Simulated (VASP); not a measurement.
# CsI (Pnma) in VASP: single point with PBE

Aim: the single point of CsI with PBE.

All numbers are computed with VASP 6.6.1; they aren't measurements. Logs are shortened: lines on timing, memory, paths and dates and some standing lists are left out, and cuts for length are marked.

### Step 1. The cell of the first run

The structure is orthorhombic, space group Pnma (No. 62). The conventional cell has a = 5.471 Å, b = 5.331 Å, c = 16.469 Å, α = 90.00°, β = 90.00°, γ = 90.00°. Within 5.5 Å of Cs (site symmetry m) lie 8 I at 3.81 to 5.17 Å and 8 Cs at 4.91 to 5.47 Å. I (site symmetry m) has 8 Cs at 3.81 to 5.17 Å and 8 I at 4.91 to 5.47 Å within 5.5 Å.

### Step 2. Single point, PBE

Input file INCAR:

```
SYSTEM = CsI
PREC = Accurate
ENCUT = 500
EDIFF = 1E-6
ISMEAR = 0
SIGMA = 0.1
LREAL = .False.
LASPH = .True.
NELM = 120
ALGO = Normal
ISIF = 2
LWAVE = .False.
LCHARG = .False.
GGA = PE
NBANDS = 42
GGA_COMPAT = .False.
```

Input file KPOINTS:

```
regular mesh
0
Gamma
  4 4 1
  0 0 0
```

Input file POSCAR:

```
CsI
1.0
    5.4713660000      0.0000000000      0.0000000000
    0.0000000000      5.3312100000      0.0000000000
    0.0000000000      0.0000000000     16.4694170000
Cs I
4 4
Direct
    0.0387020000      0.2500000000      0.8755740000
    0.5387020000      0.2500000000      0.6244260000
    0.9612980000      0.7500000000      0.1244260000
    0.4612980000      0.7500000000      0.3755740000
    0.9625530000      0.2500000000      0.3753210000
    0.4625530000      0.2500000000      0.1246790000
    0.0374470000      0.7500000000      0.6246790000
    0.5374470000      0.7500000000      0.8753210000
```

Potentials or basis: VASP PAW PBE potentials, release 64 (Cs_sv, I).

Command:

```bash
$ cat potpaw_PBE.64/Cs_sv/POTCAR potpaw_PBE.64/I/POTCAR > POTCAR
$ mpirun -np 1 vasp_std > vasp.out
```

OUTCAR:

```text
SYSTEM = CsI
   PREC = Accurate
   ENCUT = 500
   EDIFF = 1E-6
   ISMEAR = 0
   LREAL = .False.
   LASPH = .True.
   NELM = 120
   ISIF = 2
   GGA = PE

 ion  position               nearest neighbor table
   1  0.039  0.250  0.876-
   2  0.539  0.250  0.624-
   3  0.961  0.750  0.124-
   4  0.461  0.750  0.376-
   5  0.963  0.250  0.375-
   6  0.463  0.250  0.125-
   7  0.037  0.750  0.625-
   8  0.537  0.750  0.875-

  LATTYP: Found a simple orthorhombic cell.
 ALAT       =     5.3312100000
 B/A-ratio  =     1.0262897166
 C/A-ratio  =     3.0892455934

  Lattice vectors:

 A1 = (   0.0000000000,  -5.3312100000,   0.0000000000)
 A2 = (   5.4713660000,   0.0000000000,   0.0000000000)
 A3 = (   0.0000000000,   0.0000000000,  16.4694170000)

Analysis of symmetry for initial positions (statically):
=====================================================================
 Subroutine PRICEL returns:
 Original cell was already a primitive cell.

 Routine SETGRP: Setting up the symmetry group for a
 simple orthorhombic supercell.

 Subroutine GETGRP returns: Found  8 space group operations
 (whereof  2 operations were pure point group operations)
 out of a pool of  8 trial point group operations.

The static configuration has the point symmetry S_2 .
 The point group associated with its full space group is D_2h.

Analysis of symmetry for dynamics (positions and initial velocities):
=====================================================================
 Subroutine PRICEL returns:
 Original cell was already a primitive cell.

 Routine SETGRP: Setting up the symmetry group for a
 simple orthorhombic supercell.

 Subroutine GETGRP returns: Found  8 space group operations
 (whereof  2 operations were pure point group operations)
 out of a pool of  8 trial point group operations.

The dynamic configuration has the point symmetry S_2 .
 The point group associated with its full space group is D_2h.

 Subroutine INISYM returns: Found  8 space group operations
 (whereof  2 operations are pure point group operations),
 and found     1 'primitive' translations

----------------------------------------------------------------------------------------

                                     Primitive cell

  volume of cell :     480.3964

  direct lattice vectors                    reciprocal lattice vectors
     5.471366000  0.000000000  0.000000000     0.182769714  0.000000000  0.000000000
     0.000000000  5.331210000  0.000000000     0.000000000  0.187574678  0.000000000
     0.000000000  0.000000000 16.469417000     0.000000000  0.000000000  0.060718603

  length of vectors
     5.471366000  5.331210000 16.469417000     0.182769714  0.187574678  0.060718603

  position of ions in fractional coordinates (direct lattice)
     0.038702000  0.250000000  0.875574000
     0.538702000  0.250000000  0.624426000
     0.961298000  0.750000000  0.124426000
     0.461298000  0.750000000  0.375574000
     0.962553000  0.250000000  0.375321000
     0.462553000  0.250000000  0.124679000
     0.037447000  0.750000000  0.624679000
     0.537447000  0.750000000  0.875321000

  ion indices of the primitive-cell ions
   primitive index   ion index
                 1           1
                 2           2
                 3           3
                 4           4
                 5           5
                 6           6
                 7           7
                 8           8

----------------------------------------------------------------------------------------

 KPOINTS: regular mesh

Automatic generation of k-mesh.
 Grid dimensions read from file:
 generate k-points for:    4    4    1

 Generating k-lattice:

  Cartesian coordinates                     Fractional coordinates (reciprocal lattice)
     0.045692429  0.000000000  0.000000000     0.250000000  0.000000000  0.000000000
     0.000000000  0.046893670  0.000000000     0.000000000  0.250000000  0.000000000
     0.000000000  0.000000000  0.060718603     0.000000000  0.000000000  1.000000000

  Length of vectors
     0.045692429  0.046893670  0.060718603

  Shift w.r.t. Gamma in fractional coordinates (k-lattice)
     0.000000000  0.000000000  0.000000000

 Subroutine IBZKPT returns following result:
 ===========================================

 Found      9 irreducible k-points:

 Following reciprocal coordinates:
            Coordinates               Weight
  0.000000  0.000000  0.000000      1.000000
  0.250000  0.000000  0.000000      2.000000
  0.500000  0.000000  0.000000      1.000000
  0.000000  0.250000  0.000000      2.000000
  0.250000  0.250000  0.000000      4.000000
  0.500000  0.250000  0.000000      2.000000
  0.000000  0.500000  0.000000      1.000000
  0.250000  0.500000  0.000000      2.000000
  0.500000  0.500000  0.000000      1.000000
   k-points           NKPTS =      9   k-points in BZ     NKDIM =      9   number of bands    NBANDS=     42
   number of dos      NEDOS =    301   number of ions     NIONS =      8
   total plane-waves  NPLWV = 192000
   dimension x,y,z NGX =    40 NGY =   40 NGZ =  120
   dimension x,y,z NGXF=    80 NGYF=   80 NGZF=  240
   ions per type =               4   4
   NGX,Y,Z   is equivalent  to a cutoff of  12.15, 12.47, 12.11 a.u.
   NGXF,Y,Z  is equivalent  to a cutoff of  24.31, 24.95, 24.23 a.u.
 SYSTEM =  CsI
   PREC   = accura    normal or accurate (medium, high low for compatibility)
   ISTART =      0    job   : 0-new  1-cont  2-samecut
   ICHARG =      2    charge: 1-file 2-atom 10-const
   ISPIN  =      1    spin polarized calculation?
   LNONCOLLINEAR =      F non collinear calculations
   LSORBIT =      F    spin-orbit coupling
   LASPH  =      T    aspherical Exc in radial PAW
   ENCUT  =  500.0 eV  36.75 Ry    6.06 a.u.   9.98  9.72 30.03*2*pi/ulx,y,z
   NELM   =    120;   NELMIN=  2; NELMDL= -5     # of ELM steps
   EDIFF  = 0.1E-05   stopping-criterion for ELM
   LREAL  =      F    real-space projection
   EDIFFG = 0.1E-04   stopping-criterion for IOM
   NSW    =      0    number of steps for IOM
   IBRION =     -1    ionic relax: 0-MD 1-quasi-New 2-CG
   NFREE  =      0    steps in history (QN), initial steepest desc. (CG)
   ISIF   =      2    stress and relaxation
   ISYM   =      2    0-nonsym 1-usesym 2-fastsym
   POTIM  = 0.5000    time-step for ionic-motion
   TEBEG  =    0.0;   TEEND  =   0.0 temperature during run
   PSTRESS=    0.0 pullay stress
   NELECT =      64.0000    total number of electrons
   NUPDOWN=      -1.0000    fix difference up-down
   EMIN   =  10.00;   EMAX   =-10.00  energy-range for DOS
   EFERMI =   0.00;   METHOD = LEGACY
   ISMEAR =     0;   SIGMA  =   0.10  broadening in eV -4-tet -1-fermi 0-gaus
   EFERMI_NEDOS =   21; number of points for ismear=-14 and -15
   IALGO  =     38    algorithm
   IMIX   =      4    mixing-type and parameters
     AMIX     =   0.40;   BMIX     =  1.00
     AMIX_MAG =   1.60;   BMIX_MAG =  1.00
  volume/ion in A,a.u.               =      60.05       405.23
  Fermi-wavevector in a.u.,A,eV,Ry     =   0.836119  1.580036  9.511771  0.699095
  Thomas-Fermi vector in A             =   1.949791
   LORBIT       =      0    0 simple, 1 ext, 2 COOP (PROOUT), +10 PAW based schemes
   GGA     = PE    functional components
   LHFCALC =     F    Hartree Fock is set to
   AEXX    =    0.0000 exact exchange contribution
   IVDW    =     0    specifies the selected vdW correction
   LEPSILON=     F    determine dielectric tensor
   LRPA    =     F    only Hartree local field effects (RPA)
 non-spin polarized calculation
 Gauss-broadening in eV      SIGMA  =   0.10
  energy-cutoff  :      500.00
  volume of cell :      480.40
 maximum number of plane-waves:     12240
 NGX is ok and might be reduce to    40
   NGX = 19   NGY = 19   NGZ = 61

 number of electron      64.0000002 magnetization

 Free energy of the ion-electron system (eV)
  ---------------------------------------------------
  ext. energy  EPLUGINS =         0.00000000
  ---------------------------------------------------
  free energy    TOTEN  =       -21.12577348 eV

  energy without entropy =      -21.12577348  energy(sigma->0) =      -21.12577348

 E-fermi :   0.1702     XC(G=0):  -6.7460

 val. band max:       -0.3027725624   @ k =   0.0000   0.0000   0.0000
 cond. band min:       2.8231030387   @ k =   0.0000   0.0000   0.0000
 fundamental gap:      3.1258756011
 Fermi energy:         0.1702225230

 k-point     1 :       0.0000    0.0000    0.0000
  band No.  band energies     occupation
      1     -21.0041      2.00000
      2     -20.9965      2.00000
      3     -20.9953      2.00000
      4     -20.9877      2.00000
      5     -10.7897      2.00000
      6     -10.7506      2.00000
[... 34 lines left out ...]
     41       4.8781      0.00000
     42       4.9525      0.00000

 k-point     2 :       0.2500    0.0000    0.0000
  band No.  band energies     occupation
      1     -21.0014      2.00000
      2     -20.9960      2.00000
      3     -20.9927      2.00000
      4     -20.9873      2.00000
      5     -10.8176      2.00000
      6     -10.7910      2.00000
[... 34 lines left out ...]
     41       5.1711      0.00000
     42       5.1821      0.00000

 k-point     3 :       0.5000    0.0000    0.0000
  band No.  band energies     occupation
      1     -20.9971      2.00000
      2     -20.9971      2.00000
      3     -20.9886      2.00000
      4     -20.9886      2.00000
      5     -10.8375      2.00000
      6     -10.8375      2.00000
[... 222 lines left out ...]
      4     -20.9881      2.00000
      5     -10.7851      2.00000
      6     -10.7851      2.00000
[... 34 lines left out ...]
     41       5.2916      0.00000
     42       5.2916      0.00000

 k-point     9 :       0.5000    0.5000    0.0000
  band No.  band energies     occupation
      1     -20.9894      2.00000
      2     -20.9894      2.00000
      3     -20.9894      2.00000
      4     -20.9894      2.00000
      5     -10.7284      2.00000
      6     -10.7284      2.00000
[... 34 lines left out ...]
     41       5.8063      0.00000
     42       5.8063      0.00000

------------------------ aborting loop because EDIFF is reached ----------------------------------------

  FORCE on cell =-STRESS in cart. coord.  units (eV):
  Direction    XX          YY          ZZ          XY          YZ          ZX
  --------------------------------------------------------------------------------------
  -------------------------------------------------------------------------------------
  Total       -0.3032099      0.2412611     -0.1923308      0.0000000      0.0000000      0.0000000
  in kB       -1.0112398      0.8046334     -0.6414452      0.0000000      0.0000000      0.0000000
  external PRESSURE =      -0.2826839 kB  Pullay stress =       0.0000000 kB

 VOLUME and BASIS-vectors are now :
 -----------------------------------------------------------------------------
  energy-cutoff  :      500.00
  volume of cell :      480.40
      direct lattice vectors                 reciprocal lattice vectors
     5.471366000  0.000000000  0.000000000     0.182769714  0.000000000  0.000000000
     0.000000000  5.331210000  0.000000000     0.000000000  0.187574678  0.000000000
     0.000000000  0.000000000 16.469417000     0.000000000  0.000000000  0.060718603

 POSITION                                       TOTAL-FORCE (eV/Angst)
 -----------------------------------------------------------------------------------
      0.21175      1.33280     14.42019         0.027804      0.000000     -0.015965
      2.94744      1.33280     10.28393         0.027804     -0.000000      0.015965
      5.25961      3.99841      2.04922        -0.027804      0.000000      0.015965
      2.52393      3.99841      6.18548        -0.027804      0.000000     -0.015965
      5.26648      1.33280      6.18132        -0.042439      0.000000     -0.007438
      2.53080      1.33280      2.05339        -0.042439     -0.000000      0.007438
      0.20489      3.99841     10.28810         0.042439     -0.000000      0.007438
      2.94057      3.99841     14.41603         0.042439      0.000000     -0.007438
 -----------------------------------------------------------------------------------
    total drift:                                0.000000      0.000000     -0.000000

  FREE ENERGIE OF THE ION-ELECTRON SYSTEM (eV)
  ---------------------------------------------------
  free  energy   TOTEN  =       -21.1257734775 eV

  energy  without entropy=      -21.1257734775  energy(sigma->0) =      -21.12577348
```

It took 2.4 min on 1 thread of AMD EPYC 7R43 (Zen 3), shared host; peak memory 0.47 GiB.

Results:

- Free energy: -21.1258 eV
- Pressure: 0.0 GPa
- Largest force: 0.043 eV/Å
- Band gap on the k mesh: 3.13 eV

Forces in eV/Å, atoms in the order of the input:
```
Cs   0.028  0.000 -0.016
Cs   0.028  0.000  0.016
Cs  -0.028  0.000  0.016
Cs  -0.028  0.000 -0.016
I   -0.042  0.000 -0.007
I   -0.042  0.000  0.007
I    0.042  0.000  0.007
I    0.042  0.000 -0.007
```

Levels at points of the mesh, in eV from the valence-band top:
```
           k point  band 28  band 29  band 30  band 31  band 32  band 33  band 34  band 35  band 36  band 37
(0.00, 0.00, 0.00)    -0.31    -0.28    -0.27    -0.22     0.00     3.13     4.05     4.13     4.37     4.40
(0.50, 0.00, 0.00)    -0.67    -0.56    -0.56    -0.19    -0.19     4.60     4.60     5.08     5.08     5.42
(0.00, 0.50, 0.00)    -0.67    -0.62    -0.62    -0.19    -0.19     4.64     4.64     5.03     5.03     5.44
(0.50, 0.50, 0.00)    -0.52    -0.24    -0.24    -0.24    -0.24     4.26     4.26     4.26     4.26     5.20
```

Caveat: spin-orbit coupling is left out, which moves the levels of the heavy elements.
